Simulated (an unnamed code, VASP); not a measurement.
# MgZn3Te4: VASP beside the unnamed code

INCAR

```
SYSTEM = MgZn3Te4
ALGO     = Normal         ! electronic algorithm
EDIFF    = 1E-7           ! SCF threshold, eV
EDIFFG   = -0.01          ! ionic threshold
ENCUT    = 600            ! plane-wave cutoff, eV
GGA      = PE             ! functional
IBRION   = 2              ! ionic algorithm
ISIF     = 3              ! what is computed and relaxed
ISMEAR   = 0              ! smearing method
LASPH    = .TRUE.         ! aspherical terms in the spheres
LCHARG   = .FALSE.        ! write CHGCAR
LREAL    = .FALSE.        ! projectors in reciprocal space
LWAVE    = .FALSE.        ! write WAVECAR
NELM     = 60             ! most SCF steps
NSW      = 100            ! ionic steps
PREC     = Accurate       ! precision mode
SIGMA    = 0.02           ! smearing width, eV
```

KPOINTS

```
k-points
0
G
  6 6 4
  0 0 0
```

Contents of POSCAR:

```
MgZn3Te4
1.0
    4.4323752269      0.0000000000      0.0000000000
    0.0000000000      4.4323752269      0.0000000000
    0.0000000000      0.0000000000     12.4876867900
Mg Zn Te
1 3 4
Direct
    0.5000000000      0.5000000000      0.0000000000
    0.0000000000      0.0000000000      0.7426657342
    0.5000000000      0.5000000000      0.5000000000
    0.0000000000      0.0000000000      0.2573342658
    0.5000000000      0.0000000000      0.3786868347
    0.0000000000      0.5000000000      0.1359575574
    0.5000000000      0.0000000000      0.8640424426
    0.0000000000      0.5000000000      0.6213131653
```

Input for the unnamed code:

```yaml
crystal:
  lattice:
    - [4.4323752269, 0.0, 0.0]
    - [0.0, 4.4323752269, 0.0]
    - [0.0, 0.0, 12.48768679]
  atoms:
    - { symbol: Mg, position: [0.5, 0.5, 0.0] }
    - { symbol: Zn, position: [0.0, 0.0, 0.7426657342] }
    - { symbol: Zn, position: [0.5, 0.5, 0.5] }
    - { symbol: Zn, position: [0.0, 0.0, 0.2573342658] }
    - { symbol: Te, position: [0.5, 0.0, 0.3786868347] }
    - { symbol: Te, position: [0.0, 0.5, 0.1359575574] }
    - { symbol: Te, position: [0.5, 0.0, 0.8640424426] }
    - { symbol: Te, position: [0.0, 0.5, 0.6213131653] }
basis:
  ecutwfc: 420
kpoints:
  mp_grid: { grid: [6, 6, 4] }
hamiltonian:
  xc: pbe
scf:
  occupations: { method: gaussian, width: 0.02 }
output:
  forces: true
  stress: true
  eigenvalues: true
  write_density: true
  write_potential: true
  elf: true
  volumetric_format: npy
relax:
  adjacent_minimum: "off"
  f_tol: 0.01
  max_steps: 80
  cell: { stress_tol: 0.05 }
```

Alike in both runs: task relaxation of cell and atoms; functional PBE; k mesh 6 × 6 × 4; occupations gaussian, width 0.02 eV; no spin polarisation.

|  | VASP | unnamed code |
| --- | --- | --- |
| version | VASP 6.6.1 | unnamed code |
| potentials or method | VASP PAW PBE potentials, release 64 (Mg, Zn, Te), cutoff 600 eV | scalar-relativistic, plane waves, PAW |
| valence electrons in the cell | 62 | 110 |

```tsv
	VASP	unnamed code	unnamed code less VASP
gap on the k mesh at the Fermi level, each at its own relaxed structure (eV)	1.28	1.28	+0.006
relaxed volume (Å³/atom)	30.74	30.73	-0.015
relaxed length of the cell vector where the two differ most (Å)	12.575	12.564	-0.0115
```

VASP's potentials hold 62 valence electrons a cell and the unnamed code's 110, so a difference there can come from the potentials and not from the codes.

Neither program's run includes spin-orbit coupling.

Time and hardware:

- unnamed code: 247 s of wall time on 1 thread of an Intel Xeon at 2.5 GHz (Skylake/Cascade Lake), started by `dft run input.yaml --threads 1 --pin off --max-ram 2560MiB --backend cpu --events-out ev --progress --plain --runs-dir out`.

Each time is that of a single run on a shared host, so it is rough. The unnamed code's time covers its whole relaxation, of 3 steps. The unnamed code was a development build. These times show the scale of the cost.
